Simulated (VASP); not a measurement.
# CmC (F-43m) in VASP: notebook

Aim: see how the results for CmC move with the level of theory and the settings. Levels: PBE, PBEsol. Tasks: single point.

Everything below comes from runs of VASP 6.6.1. Logs are shortened: lines on timing, memory, paths and dates and some standing lists are left out, and cuts for length are marked.

## (1) The cell of the first run

Symmetry: F-43m, No. 216, cubic system. The conventional cell has a = 5.731 Å, b = 5.731 Å, c = 5.731 Å, α = 90.00°, β = 90.00°, γ = 90.00°. Cm (site symmetry -43m) has 4 C at 2.48 Å within 3.3 Å. Within 3.3 Å of C (site symmetry -43m) lie 4 Cm at 2.48 Å.

## (2) Single point, PBE, collinear spin

File INCAR:

```
SYSTEM = CmC
PREC = Accurate
ENCUT = 520
EDIFF = 1E-6
ISMEAR = 0
SIGMA = 0.05
LREAL = .FALSE.
LASPH = .TRUE.
NELM = 150
ALGO = Normal
ISIF = 2
LWAVE = .FALSE.
LCHARG = .FALSE.
ISPIN = 2
MAGMOM = 6 0
LORBIT = 11
LMAXMIX = 6
GGA = PE
NBANDS = 22
```

File KPOINTS:

```
regular mesh
0
G
  10 10 10
  0 0 0
```

File POSCAR:

```
CmC
1.0
    0.0000000000      2.8656986358      2.8656986358
    2.8656986358      0.0000000000      2.8656986358
    2.8656986358      2.8656986358      0.0000000000
Cm C
1 1
Direct
    0.0000000000      0.0000000000      0.0000000000
    0.2500000000      0.2500000000      0.2500000000
```

Potentials or basis: VASP PAW PBE potentials, release 64 (Cm, C).

On the command line:

```console
> cat potpaw_PBE.64/Cm/POTCAR potpaw_PBE.64/C/POTCAR > POTCAR
> mpirun -np 1 vasp_std > vasp.out
```

OUTCAR:

```text
SYSTEM = CmC
   PREC = Accurate
   ENCUT = 520
   EDIFF = 1E-6
   ISMEAR = 0
   LREAL = .FALSE.
   LASPH = .TRUE.
   NELM = 150
   ISIF = 2
   ISPIN = 2
   LORBIT = 11
   GGA = PE

 ion  position               nearest neighbor table
   1  0.000  0.000  0.000-   2 2.48   2 2.48   2 2.48   2 2.48
   2  0.250  0.250  0.250-   1 2.48   1 2.48   1 2.48   1 2.48

  LATTYP: Found a face centered cubic cell.
 ALAT       =     5.7313972716

  Lattice vectors:

 A1 = (   0.0000000000,   2.8656986358,   2.8656986358)
 A2 = (   2.8656986358,   0.0000000000,   2.8656986358)
 A3 = (   2.8656986358,   2.8656986358,   0.0000000000)

Analysis of symmetry for initial positions (statically):
=====================================================================
 Subroutine PRICEL returns:
 Original cell was already a primitive cell.

 Routine SETGRP: Setting up the symmetry group for a
 face centered cubic supercell.

 Subroutine GETGRP returns: Found 24 space group operations
 (whereof 24 operations were pure point group operations)
 out of a pool of 48 trial point group operations.

The static configuration has the point symmetry T_d .

Analysis of symmetry for dynamics (positions and initial velocities):
=====================================================================
 Subroutine PRICEL returns:
 Original cell was already a primitive cell.

 Routine SETGRP: Setting up the symmetry group for a
 face centered cubic supercell.

 Subroutine GETGRP returns: Found 24 space group operations
 (whereof 24 operations were pure point group operations)
 out of a pool of 48 trial point group operations.

The dynamic configuration has the point symmetry T_d .

Analysis of structural, dynamic, and magnetic symmetry:
=====================================================================
 Subroutine PRICEL returns:
 Original cell was already a primitive cell.

 Routine SETGRP: Setting up the symmetry group for a
 face centered cubic supercell.

 Subroutine GETGRP returns: Found 24 space group operations
 (whereof 24 operations were pure point group operations)
 out of a pool of 48 trial point group operations.

The overall configuration has the point symmetry T_d .

 Subroutine INISYM returns: Found 24 space group operations
 (whereof 24 operations are pure point group operations),
 and found     1 'primitive' translations

----------------------------------------------------------------------------------------

                                     Primitive cell

  volume of cell :      47.0675

  direct lattice vectors                    reciprocal lattice vectors
     0.000000000  2.865698636  2.865698636    -0.174477523  0.174477523  0.174477523
     2.865698636  0.000000000  2.865698636     0.174477523 -0.174477523  0.174477523
     2.865698636  2.865698636  0.000000000     0.174477523  0.174477523 -0.174477523

  length of vectors
     4.052709876  4.052709876  4.052709876     0.302203935  0.302203935  0.302203935

  position of ions in fractional coordinates (direct lattice)
     0.000000000  0.000000000  0.000000000
     0.250000000  0.250000000  0.250000000

  ion indices of the primitive-cell ions
   primitive index   ion index
                 1           1
                 2           2

----------------------------------------------------------------------------------------

 KPOINTS: regular mesh

Automatic generation of k-mesh.
 Grid dimensions read from file:
 generate k-points for:   10   10   10

 Generating k-lattice:

  Cartesian coordinates                     Fractional coordinates (reciprocal lattice)
    -0.017447752  0.017447752  0.017447752     0.100000000  0.000000000  0.000000000
     0.017447752 -0.017447752  0.017447752     0.000000000  0.100000000  0.000000000
     0.017447752  0.017447752 -0.017447752     0.000000000  0.000000000  0.100000000

  Length of vectors
     0.030220393  0.030220393  0.030220393

  Shift w.r.t. Gamma in fractional coordinates (k-lattice)
     0.000000000  0.000000000  0.000000000

 Subroutine IBZKPT returns following result:
 ===========================================

 Found     47 irreducible k-points:

 Following reciprocal coordinates:
            Coordinates               Weight
  0.000000  0.000000  0.000000      1.000000
  0.100000  0.000000  0.000000      8.000000
  0.200000  0.000000  0.000000      8.000000
  0.300000  0.000000  0.000000      8.000000
  0.400000  0.000000  0.000000      8.000000
  0.500000  0.000000  0.000000      4.000000
[... 16 lines left out ...]
  0.300000  0.300000  0.000000      6.000000
  0.400000  0.300000  0.000000     24.000000
 [... further k-points ...]
   k-points           NKPTS =     47   k-points in BZ     NKDIM =     47   number of bands    NBANDS=     22
   number of dos      NEDOS =    301   number of ions     NIONS =      2
   total plane-waves  NPLWV =  27000
   dimension x,y,z NGX =    30 NGY =   30 NGZ =   30
   dimension x,y,z NGXF=    60 NGYF=   60 NGZF=   60
   ions per type =               1   1
   NGX,Y,Z   is equivalent  to a cutoff of  12.31, 12.31, 12.31 a.u.
   NGXF,Y,Z  is equivalent  to a cutoff of  24.61, 24.61, 24.61 a.u.
 SYSTEM =  CmC
   PREC   = accura    normal or accurate (medium, high low for compatibility)
   ISTART =      0    job   : 0-new  1-cont  2-samecut
   ICHARG =      2    charge: 1-file 2-atom 10-const
   ISPIN  =      2    spin polarized calculation?
   LNONCOLLINEAR =      F non collinear calculations
   LSORBIT =      F    spin-orbit coupling
   LASPH  =      T    aspherical Exc in radial PAW
   ENCUT  =  520.0 eV  38.22 Ry    6.18 a.u.   7.54  7.54  7.54*2*pi/ulx,y,z
   NELM   =    150;   NELMIN=  2; NELMDL= -5     # of ELM steps
   EDIFF  = 0.1E-05   stopping-criterion for ELM
   LREAL  =      F    real-space projection
   EDIFFG = 0.1E-04   stopping-criterion for IOM
   NSW    =      0    number of steps for IOM
   IBRION =     -1    ionic relax: 0-MD 1-quasi-New 2-CG
   NFREE  =      0    steps in history (QN), initial steepest desc. (CG)
   ISIF   =      2    stress and relaxation
   ISYM   =      2    0-nonsym 1-usesym 2-fastsym
   POTIM  = 0.5000    time-step for ionic-motion
   TEBEG  =    0.0;   TEEND  =   0.0 temperature during run
   PSTRESS=    0.0 pullay stress
   NELECT =      22.0000    total number of electrons
   NUPDOWN=      -1.0000    fix difference up-down
   EMIN   =  10.00;   EMAX   =-10.00  energy-range for DOS
   EFERMI =   0.00;   METHOD = LEGACY
   ISMEAR =     0;   SIGMA  =   0.05  broadening in eV -4-tet -1-fermi 0-gaus
   EFERMI_NEDOS =   21; number of points for ismear=-14 and -15
   IALGO  =     38    algorithm
   IMIX   =      4    mixing-type and parameters
     AMIX     =   0.40;   BMIX     =  1.00
     AMIX_MAG =   1.60;   BMIX_MAG =  1.00
  volume/ion in A,a.u.               =      23.53       158.81
  Fermi-wavevector in a.u.,A,eV,Ry     =   1.270502  2.400900 21.962174  1.614174
  Thomas-Fermi vector in A             =   2.403485
   LORBIT       =     11    0 simple, 1 ext, 2 COOP (PROOUT), +10 PAW based schemes
   GGA     = PE    functional components
   LHFCALC =     F    Hartree Fock is set to
   AEXX    =    0.0000 exact exchange contribution
   IVDW    =     0    specifies the selected vdW correction
   LEPSILON=     F    determine dielectric tensor
   LRPA    =     F    only Hartree local field effects (RPA)
 spin polarized calculation
 Gauss-broadening in eV      SIGMA  =   0.05
  energy-cutoff  :      520.00
  volume of cell :       47.07
 maximum number of plane-waves:      1295
   NGX = 15   NGY = 15   NGZ = 15

 number of electron      22.0000001 magnetization       6.0131098

 Free energy of the ion-electron system (eV)
  ---------------------------------------------------
  ext. energy  EPLUGINS =         0.00000000
  ---------------------------------------------------
  free energy    TOTEN  =       -25.89927673 eV

  energy without entropy =      -25.89806109  energy(sigma->0) =      -25.89866891

 E-fermi :   5.4514     XC(G=0):  -9.8504

 val. band max:        5.4255365324   @ k =   0.5000   0.5000   0.0000
 cond. band min:       5.4721671596   @ k =   0.3000   0.2000   0.0000
 fundamental gap:      0.0466306272
 Fermi energy:         5.4513641650

 spin component 1

 k-point     1 :       0.0000    0.0000    0.0000
  band No.  band energies     occupation
      1     -45.5151      1.00000
      2     -15.1323      1.00000
      3     -15.1323      1.00000
      4     -15.1323      1.00000
      5      -3.3856      1.00000
      6       3.3242      1.00000
[... 14 lines left out ...]
     21      13.8899      0.00000
     22      18.0724      0.00000

 k-point     2 :       0.1000    0.0000    0.0000
  band No.  band energies     occupation
      1     -45.5142      1.00000
      2     -15.1750      1.00000
      3     -15.1379      1.00000
      4     -15.1379      1.00000
      5      -3.2637      1.00000
      6       3.2513      1.00000
[... 14 lines left out ...]
     21      14.1042      0.00000
     22      17.1073      0.00000

 k-point     3 :       0.2000    0.0000    0.0000
  band No.  band energies     occupation
      1     -45.5120      1.00000
      2     -15.2839      1.00000
      3     -15.1525      1.00000
      4     -15.1525      1.00000
      5      -2.9533      1.00000
      6       3.2290      1.00000
[... 14 lines left out ...]
     21      14.3465      0.00000
     22      15.3252      0.00000
[... 476 lines left out ...]
 k-point    23 :       0.3000    0.3000    0.0000
  band No.  band energies     occupation
      1     -45.5074      1.00000
      2     -15.4121      1.00000
      3     -15.2290      1.00000
      4     -15.2290      1.00000
      5      -2.3012      1.00000
      6       2.8647      1.00000
[... 14 lines left out ...]
     21      13.2393      0.00000
     22      16.8687      0.00000

 k-point    24 :       0.4000    0.3000    0.0000
  band No.  band energies     occupation
      1     -45.5057      1.00000
      2     -15.4683      1.00000
      3     -15.2590      1.00000
      4     -15.2458      1.00000
      5      -2.0742      1.00000
      6       2.8626      1.00000
[... 14 lines left out ...]
     21      13.3300      0.00000
     22      16.6323      0.00000

 [... further k-points ...]

 spin component 2

 k-point     1 :       0.0000    0.0000    0.0000
  band No.  band energies     occupation
      1     -41.9275      1.00000
      2     -12.5342      1.00000
      3     -12.5342      1.00000
      4     -12.5342      1.00000
      5      -3.9886      1.00000
      6       4.0329      1.00000
[... 14 lines left out ...]
     21      14.5492      0.00000
     22      18.6745      0.00000

 k-point     2 :       0.1000    0.0000    0.0000
  band No.  band energies     occupation
      1     -41.9263      1.00000
      2     -12.5995      1.00000
      3     -12.5419      1.00000
      4     -12.5419      1.00000
      5      -3.8627      1.00000
      6       3.8858      1.00000
[... 14 lines left out ...]
     21      14.7970      0.00000
     22      17.7259      0.00000

 k-point     3 :       0.2000    0.0000    0.0000
  band No.  band energies     occupation
      1     -41.9233      1.00000
      2     -12.7631      1.00000
      3     -12.5621      1.00000
      4     -12.5621      1.00000
      5      -3.5487      1.00000
      6       3.6956      1.00000
[... 14 lines left out ...]
     21      15.1171      0.00000
     22      16.0652      0.00000
[... 476 lines left out ...]
 k-point    23 :       0.3000    0.3000    0.0000
  band No.  band energies     occupation
      1     -41.9168      1.00000
      2     -12.9583      1.00000
      3     -12.6683      1.00000
      4     -12.6683      1.00000
      5      -2.9049      1.00000
      6       2.9971      1.00000
[... 14 lines left out ...]
     21      14.2483      0.00000
     22      17.6048      0.00000

 k-point    24 :       0.4000    0.3000    0.0000
  band No.  band energies     occupation
      1     -41.9144      1.00000
      2     -13.0399      1.00000
      3     -12.7101      1.00000
      4     -12.6913      1.00000
      5      -2.6863      1.00000
      6       3.0091      1.00000
[... 14 lines left out ...]
     21      14.3617      0.00000
     22      17.3099      0.00000

 [... further k-points ...]

------------------------ aborting loop because EDIFF is reached ----------------------------------------

  FORCE on cell =-STRESS in cart. coord.  units (eV):
  Direction    XX          YY          ZZ          XY          YZ          ZX
  --------------------------------------------------------------------------------------
  -------------------------------------------------------------------------------------
  Total       -3.1419040     -3.1419040     -3.1419040      0.0000000      0.0000000      0.0000000
  in kB     -106.9502846   -106.9502846   -106.9502846      0.0000000      0.0000000      0.0000000
  external PRESSURE =    -106.9502846 kB  Pullay stress =       0.0000000 kB

 VOLUME and BASIS-vectors are now :
 -----------------------------------------------------------------------------
  energy-cutoff  :      520.00
  volume of cell :       47.07
      direct lattice vectors                 reciprocal lattice vectors
     0.000000000  2.865698636  2.865698636    -0.174477523  0.174477523  0.174477523
     2.865698636  0.000000000  2.865698636     0.174477523 -0.174477523  0.174477523
     2.865698636  2.865698636  0.000000000     0.174477523  0.174477523 -0.174477523

 POSITION                                       TOTAL-FORCE (eV/Angst)
 -----------------------------------------------------------------------------------
      0.00000      0.00000      0.00000        -0.000000     -0.000000     -0.000000
      1.43285      1.43285      1.43285         0.000000      0.000000      0.000000
 -----------------------------------------------------------------------------------
    total drift:                               -0.000000     -0.000000     -0.000000

  FREE ENERGIE OF THE ION-ELECTRON SYSTEM (eV)
  ---------------------------------------------------
  free  energy   TOTEN  =       -25.8992767293 eV

  energy  without entropy=      -25.8980610895  energy(sigma->0) =      -25.89866891

 total charge

# of ion       s       p       d       f       tot
--------------------------------------------------
    1        2.187   6.211   0.788   6.959  16.145
    2        0.912   1.336   0.000   0.000   2.248
--------------------------------------------------
tot          3.100   7.546   0.788   6.959  18.393

 magnetization (x)

# of ion       s       p       d       f       tot
--------------------------------------------------
    1        0.030  -0.135   0.074   6.470   6.438
    2       -0.027  -0.391   0.000   0.000  -0.418
--------------------------------------------------
tot          0.003  -0.526   0.074   6.470   6.020
```

It took 62 s on 1 thread of Intel Xeon 6975P-C (Granite Rapids), shared host; peak memory 0.26 GiB.

What came out:

* Free energy: -25.8993 eV
* Pressure: -10.7 GPa
* Band gap on the k mesh: zero (filled and empty bands overlap)
* Net moment: 6.01 μB per cell
* Site moments: Cm +6.44; C -0.42 μB
* Valence electrons inside the program's atomic spheres: Cm 16.14; C 2.25

Levels at points of the mesh, in eV from the Fermi level:
Spin up:
```csv
k point,band 10,band 11,band 12,band 13,band 14,band 15,band 16,band 17,band 18,band 19
"(0.00, 0.00, 0.00)",-1.62,-1.62,-1.62,-0.69,-0.69,-0.69,2.61,4.29,4.29,8.44
"(0.50, 0.00, 0.00)",-1.70,-1.70,-1.62,-1.19,-0.24,-0.24,4.12,4.94,4.94,5.80
"(0.50, 0.50, 0.00)",-1.73,-1.73,-1.67,-1.56,1.22,1.22,1.58,4.43,5.91,6.47
```
Spin down:
| k point | band 4 | band 5 | band 6 | band 7 | band 8 | band 9 | band 10 | band 11 | band 12 | band 13 |
| --- | --- | --- | --- | --- | --- | --- | --- | --- | --- | --- |
| (0.00, 0.00, 0.00) | -17.99 | -9.44 | -1.42 | -1.42 | -1.42 | 0.72 | 2.05 | 2.05 | 2.05 | 2.17 |
| (0.50, 0.00, 0.00) | -18.07 | -8.31 | -1.30 | -0.95 | -0.95 | 1.59 | 1.86 | 1.94 | 1.94 | 2.19 |
| (0.50, 0.50, 0.00) | -18.19 | -7.87 | -2.63 | -0.03 | -0.03 | 1.83 | 1.90 | 1.91 | 2.03 | 2.03 |

Caveat: the magnetic or orbital state may not be the lowest; the cell stands under tension; spin-orbit coupling is left out, which moves the levels of the heavy elements.

(Part 1 of 3 ends here.)

The gap in the log of VASP goes by the Fermi energy; the results here count the filled bands.